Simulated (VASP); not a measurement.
# BAu12F3 in VASP: single point with PBE+D3(BJ)

Aim: the single point of BAu12F3 with PBE+D3(BJ).

Program: VASP 6.6.1. These are calculated values, not measurements. Logs are shortened: lines on timing, memory, paths and dates and some standing lists are left out, and cuts for length are marked.

**1. The cell of the first run**

The cell holds a slab with vacuum, 16 atoms: a = 5.803 Å, b = 5.803 Å, c = 24.718 Å, α = 90.00°, β = 90.00°, γ = 120.00°.

**2. Single point, PBE+D3(BJ)**

Input file INCAR:

```
PREC = Accurate
ENCUT = 520
EDIFF = 1E-6
ISMEAR = 0
SIGMA = 0.1
LREAL = False
LASPH = True
NELM = 120
ALGO = Normal
ISIF = 2
LWAVE = False
LCHARG = False
LDIPOL = True
IDIPOL = 3
DIPOL = 0.5 0.5 0.496
GGA = PE
IVDW = 12
NBANDS = 92
GGA_COMPAT = False
NELMDL = -8
```

Input file KPOINTS:

```
regular mesh
0
Gamma
  4 4 1
```

Input file POSCAR:

```
BAu12F3
1.0
    5.8027911561      0.0000000000      0.0000000000
   -2.9013955780      5.0253645540      0.0000000000
    0.0000000000      0.0000000000     24.7179591388
Au B F
12 1 3
Direct
    0.3333333333      0.1666666667      0.3236513158
    0.3333333333      0.6666666667      0.3236513158
    0.8333333333      0.1666666667      0.3236513158
    0.8333333333      0.6666666667      0.3236513158
    0.6667604142      0.3335251406      0.4245604466
    0.6667619147      0.8332387967      0.4245624630
    0.1666597565      0.3333291274      0.4245700827
    0.1664692669      0.8332371700      0.4245649224
   -0.0000106248      0.4999923865      0.5256512010
   -0.0000095149      0.0000016155      0.5256540081
    0.4999863706      0.4999951044      0.5256482640
    0.4999916254     -0.0000025115      0.5250105149
    0.4999876397     -0.0000532217      0.7111184723
    0.2781475840     -0.0642462670      0.7378363710
    0.5000046894      0.0001195008      0.6575530109
    0.7217819753      0.0639425256      0.7378285646
```

Potentials or basis: VASP PAW PBE potentials, release 64 (Au, B, F).

Command:

```
cat potpaw_PBE.64/Au/POTCAR potpaw_PBE.64/B/POTCAR potpaw_PBE.64/F/POTCAR > POTCAR
mpirun -np 1 vasp_std > vasp.out
```

OUTCAR:

```text
PREC = Accurate
   ENCUT = 520
   EDIFF = 1E-6
   ISMEAR = 0
   LREAL = False
   LASPH = True
   NELM = 120
   ISIF = 2
   GGA = PE
   IVDW = 12
   NELMDL = -8
 IVDW          = 12

 ion  position               nearest neighbor table
   1  0.333  0.167  0.324-   2 2.90   2 2.90   4 2.90   4 2.90   3 2.90   3 2.90   7 3.00   5 3.00
                             8 3.00
   2  0.333  0.667  0.324-   1 2.90   1 2.90   3 2.90   3 2.90   4 2.90   4 2.90   7 3.00   6 3.00
                             8 3.00
   3  0.833  0.167  0.324-   4 2.90   4 2.90   2 2.90   2 2.90   1 2.90   1 2.90   7 3.00   5 3.00
                             6 3.00
   4  0.833  0.667  0.324-   3 2.90   3 2.90   1 2.90   1 2.90   2 2.90   2 2.90   5 3.00   6 3.00
                             8 3.00
   5  0.667  0.334  0.425-   8 2.90   6 2.90   7 2.90   7 2.90   6 2.90   8 2.90  12 3.00   4 3.00
                             1 3.00   3 3.00  11 3.01   9 3.01
   6  0.667  0.833  0.425-   8 2.90   5 2.90   7 2.90   7 2.90   5 2.90   8 2.90  12 3.00   4 3.00
                             3 3.00   2 3.00  11 3.01  10 3.01
   7  0.167  0.333  0.425-   6 2.90   8 2.90   5 2.90   5 2.90   8 2.90   6 2.90   3 3.00   1 3.00
                             2 3.00  11 3.01   9 3.01  10 3.01
   8  0.166  0.833  0.425-   6 2.90   5 2.90   7 2.90   7 2.90   5 2.90   6 2.90  12 3.00   4 3.00
                             1 3.00   2 3.00   9 3.01  10 3.01
   9  1.000  0.500  0.526-  10 2.90  11 2.90  12 2.90  11 2.90  10 2.90  12 2.90   8 3.01   5 3.01
                             7 3.01
  10  1.000  0.000  0.526-   9 2.90  11 2.90  12 2.90  11 2.90   9 2.90  12 2.90   8 3.01   6 3.01
                             7 3.01
  11  0.500  0.500  0.526-  10 2.90   9 2.90   9 2.90  10 2.90  12 2.90  12 2.90   6 3.01   5 3.01
                             7 3.01
  12  0.500  1.000  0.525-   9 2.90  10 2.90  11 2.90  11 2.90  10 2.90   9 2.90   8 3.00   6 3.00
                             5 3.00
  13  0.500  1.000  0.711-  16 1.32  14 1.32  15 1.32
  14  0.278  0.936  0.738-  13 1.32
  15  0.500  0.000  0.658-  13 1.32
  16  0.722  0.064  0.738-  13 1.32

  LATTYP: Found a hexagonal cell.
 ALAT       =     5.8027911561
 C/A-ratio  =     4.2596671970

  Lattice vectors:

 A1 = (   5.8027911561,   0.0000000000,   0.0000000000)
 A2 = (  -2.9013955780,   5.0253645540,   0.0000000000)
 A3 = (   0.0000000000,   0.0000000000,  24.7179591388)

Analysis of symmetry for initial positions (statically):
=====================================================================
 Subroutine PRICEL returns:
 Original cell was already a primitive cell.

 Routine SETGRP: Setting up the symmetry group for a
 hexagonal supercell.

 Subroutine GETGRP returns: Found  1 space group operations
 (whereof  1 operations were pure point group operations)
 out of a pool of 24 trial point group operations.

The static configuration has the point symmetry C_1 .

Analysis of symmetry for dynamics (positions and initial velocities):
=====================================================================
 Subroutine PRICEL returns:
 Original cell was already a primitive cell.

 Routine SETGRP: Setting up the symmetry group for a
 hexagonal supercell.

 Subroutine GETGRP returns: Found  1 space group operations
 (whereof  1 operations were pure point group operations)
 out of a pool of 24 trial point group operations.

The dynamic configuration has the point symmetry C_1 .

 Subroutine INISYM returns: Found  1 space group operations
 (whereof  1 operations are pure point group operations),
 and found     1 'primitive' translations

----------------------------------------------------------------------------------------

                                     Primitive cell

  volume of cell :     720.8039

  direct lattice vectors                    reciprocal lattice vectors
     5.802791156  0.000000000  0.000000000     0.172330862  0.099495269  0.000000000
    -2.901395578  5.025364554  0.000000000     0.000000000  0.198990539  0.000000000
     0.000000000  0.000000000 24.717959139     0.000000000  0.000000000  0.040456414

  length of vectors
     5.802791156  5.802791156 24.717959139     0.198990539  0.198990539  0.040456414

  position of ions in fractional coordinates (direct lattice)
     0.333333333  0.166666667  0.323651316
     0.333333333  0.666666667  0.323651316
     0.833333333  0.166666667  0.323651316
     0.833333333  0.666666667  0.323651316
     0.666760414  0.333525141  0.424560447
     0.666761915  0.833238797  0.424562463
[... 8 lines left out ...]
     0.500004689  0.000119501  0.657553011
[... 38 lines left out ...]

  Shift w.r.t. Gamma in fractional coordinates (k-lattice)
     0.000000000  0.000000000  0.000000000

 Subroutine IBZKPT returns following result:
 ===========================================

 Found     10 irreducible k-points:

 Following reciprocal coordinates:
            Coordinates               Weight
  0.000000  0.000000  0.000000      1.000000
  0.250000 -0.000000  0.000000      2.000000
  0.000000  0.250000  0.000000      2.000000
 -0.250000  0.250000  0.000000      2.000000
  0.500000 -0.000000  0.000000      1.000000
  0.000000  0.500000  0.000000      1.000000
  0.500000  0.500000  0.000000      1.000000
  0.250000  0.250000  0.000000      2.000000
 -0.250000  0.500000  0.000000      2.000000
  0.500000  0.250000  0.000000      2.000000
   k-points           NKPTS =     10   k-points in BZ     NKDIM =     10   number of bands    NBANDS=     92
   number of dos      NEDOS =    301   number of ions     NIONS =     16
   total plane-waves  NPLWV = 442368
   dimension x,y,z NGX =    48 NGY =   48 NGZ =  192
   dimension x,y,z NGXF=    96 NGYF=   96 NGZF=  384
   ions per type =              12   1   3
   NGX,Y,Z   is equivalent  to a cutoff of  13.75, 13.75, 12.91 a.u.
   NGXF,Y,Z  is equivalent  to a cutoff of  27.50, 27.50, 25.83 a.u.
 SYSTEM =  unknown system
   PREC   = accura    normal or accurate (medium, high low for compatibility)
   ISTART =      0    job   : 0-new  1-cont  2-samecut
   ICHARG =      2    charge: 1-file 2-atom 10-const
   ISPIN  =      1    spin polarized calculation?
   LNONCOLLINEAR =      F non collinear calculations
   LSORBIT =      F    spin-orbit coupling
   LASPH  =      T    aspherical Exc in radial PAW
   ENCUT  =  520.0 eV  38.22 Ry    6.18 a.u.  10.79 10.79 45.96*2*pi/ulx,y,z
   NELM   =    120;   NELMIN=  2; NELMDL= -8     # of ELM steps
   EDIFF  = 0.1E-05   stopping-criterion for ELM
   LREAL  =      F    real-space projection
   EDIFFG = 0.1E-04   stopping-criterion for IOM
   NSW    =      0    number of steps for IOM
   IBRION =     -1    ionic relax: 0-MD 1-quasi-New 2-CG
   NFREE  =      0    steps in history (QN), initial steepest desc. (CG)
   ISIF   =      2    stress and relaxation
   ISYM   =      2    0-nonsym 1-usesym 2-fastsym
   POTIM  = 0.5000    time-step for ionic-motion
   TEBEG  =    0.0;   TEEND  =   0.0 temperature during run
   PSTRESS=    0.0 pullay stress
   NELECT =     156.0000    total number of electrons
   NUPDOWN=      -1.0000    fix difference up-down
   EMIN   =  10.00;   EMAX   =-10.00  energy-range for DOS
   EFERMI =   0.00;   METHOD = LEGACY
   ISMEAR =     0;   SIGMA  =   0.10  broadening in eV -4-tet -1-fermi 0-gaus
   EFERMI_NEDOS =   21; number of points for ismear=-14 and -15
   IALGO  =     38    algorithm
   IMIX   =      4    mixing-type and parameters
     AMIX     =   0.40;   BMIX     =  1.00
     AMIX_MAG =   1.60;   BMIX_MAG =  1.00
  volume/ion in A,a.u.               =      45.05       304.01
  Fermi-wavevector in a.u.,A,eV,Ry     =   0.982903  1.857417 13.144565  0.966098
  Thomas-Fermi vector in A             =   2.114021
   LORBIT       =      0    0 simple, 1 ext, 2 COOP (PROOUT), +10 PAW based schemes
   GGA     = PE    functional components
   LHFCALC =     F    Hartree Fock is set to
   AEXX    =    0.0000 exact exchange contribution
   IVDW    =    12    specifies the selected vdW correction
   LEPSILON=     F    determine dielectric tensor
   LRPA    =     F    only Hartree local field effects (RPA)
 non-spin polarized calculation
 Gauss-broadening in eV      SIGMA  =   0.10
  energy-cutoff  :      520.00
  volume of cell :      720.80
 maximum number of plane-waves:     19447
 NGX is ok and might be reduce to    48
   NGX = 21   NGY = 21   NGZ = 91

 dipolmoment           0.000000      0.000000      0.002229 electrons x Angstroem

 number of electron     155.9999992 magnetization

 dipolmoment           0.000000      0.000000     -0.014935 electrons x Angstroem

 Free energy of the ion-electron system (eV)
  ---------------------------------------------------
  ext. energy  EPLUGINS =         0.00000000
  ---------------------------------------------------
  free energy    TOTEN  =       -59.39647895 eV

  energy without entropy =      -59.35637083  energy(sigma->0) =      -59.37642489

 E-fermi :  -0.6242     XC(G=0):  -5.1317

 val. band max:       -0.8212961871   @ k =   0.0000   0.5000   0.0000
 cond. band min:      -0.5608050606   @ k =   0.0000   0.5000   0.0000
 fundamental gap:      0.2604911265
 Fermi energy:        -0.6242345027

 k-point     1 :       0.0000    0.0000    0.0000
  band No.  band energies     occupation
      1     -27.6410      2.00000
      2     -26.6651      2.00000
      3     -26.6480      2.00000
      4     -10.5101      2.00000
      5      -9.5489      2.00000
      6      -9.4800      2.00000
[... 919 lines left out ...]
     89       4.0232      0.00000
     90       4.0829      0.00000
 [bands above 90 left out]

------------------------ aborting loop because EDIFF is reached ----------------------------------------

 vacuum level on the upper side and lower side of the slab       (xc-potential included)        -0.052         0.039

 Edisp (eV)   -5.36835

 E8    (eV) :    -2.4842

  FORCE on cell =-STRESS in cart. coord.  units (eV):
  Direction    XX          YY          ZZ          XY          YZ          ZX
  --------------------------------------------------------------------------------------
  -------------------------------------------------------------------------------------
  Total     -16.84270   -17.20789     0.05392     0.09031     0.00006     0.00166
  in kB     -37.43735   -38.24908     0.11984     0.20073     0.00013     0.00370
  external pressure =      -25.19 kB  Pullay stress =        0.00 kB

 VOLUME and BASIS-vectors are now :
 -----------------------------------------------------------------------------
  energy-cutoff  :      520.00
  volume of cell :      720.80
      direct lattice vectors                 reciprocal lattice vectors
     5.802791156  0.000000000  0.000000000     0.172330862  0.099495269  0.000000000
    -2.901395578  5.025364554  0.000000000     0.000000000  0.198990539  0.000000000
     0.000000000  0.000000000 24.717959139     0.000000000  0.000000000  0.040456414

 POSITION                                       TOTAL-FORCE (eV/Angst)
 -----------------------------------------------------------------------------------
      1.45070      0.83756      8.00000        -0.001428      0.000954      0.003077
     -0.00000      3.35024      8.00000         0.000043     -0.001703      0.003322
      4.35209      0.83756      8.00000         0.001424      0.000890      0.002799
      2.90140      3.35024      8.00000        -0.000043     -0.000063      0.006258
      2.90138      1.67609     10.49427        -0.000035     -0.003449      0.000398
      1.45152      4.18733     10.49432        -0.003019      0.001676      0.000443
[... 8 lines left out ...]
      2.90108      0.00060     16.25337        -0.000028      0.000414     -0.236976
      4.00283      0.32133     18.23762         0.195366      0.058860      0.111426
 -----------------------------------------------------------------------------------
    total drift:                                0.000066      0.000047     -0.000620

  FREE ENERGIE OF THE ION-ELECTRON SYSTEM (eV)
  ---------------------------------------------------
  free  energy   TOTEN  =       -64.7648304542 eV

  energy  without entropy=      -64.7247223321  energy(sigma->0) =      -64.74477639

 vacuum level on the upper side and lower side of the slab         4.529         4.622
```

Wall time 52 min (1 thread of Intel Xeon 8259CL, shared host); peak memory 1.1 GiB.

What came out:

- Free energy: -64.7648 eV
- Largest force: 0.237 eV/Å
- Band gap on the k mesh: zero (bands 78 and 79 overlap by 0.73 eV)
- Dispersion energy per atom: -0.336 eV

Forces in eV/Å, atoms in the order of the input:
```
Au  -0.001  0.001  0.003
Au   0.000 -0.002  0.003
Au   0.001  0.001  0.003
Au   0.000  0.000  0.006
Au   0.000 -0.003  0.000
Au  -0.003  0.002  0.000
Au   0.000  0.000  0.007
Au   0.003  0.002  0.001
Au   0.002 -0.001 -0.003
Au   0.000  0.002 -0.002
Au  -0.002 -0.001 -0.003
Au   0.000  0.000 -0.019
B   -0.002 -0.001  0.019
F   -0.193 -0.058  0.110
F    0.000  0.000 -0.237
F    0.195  0.059  0.111
```

Levels at points of the mesh, in eV from the Fermi level:
```
           k point  band 76  band 77  band 78  band 79  band 80  band 81
(0.00, 0.00, 0.00)     0.27     0.29     0.29     0.30     1.21     1.22
(0.50, 0.00, 0.00)    -1.89    -0.21    -0.20     0.06     0.06     1.04
(0.00, 0.50, 0.00)    -1.89    -0.22    -0.20     0.06     0.06     1.04
(0.50, 0.50, 0.00)    -1.89    -0.22    -0.20     0.06     0.06     1.04
```

Caveat: spin-orbit coupling is left out, which moves the levels of the heavy elements.
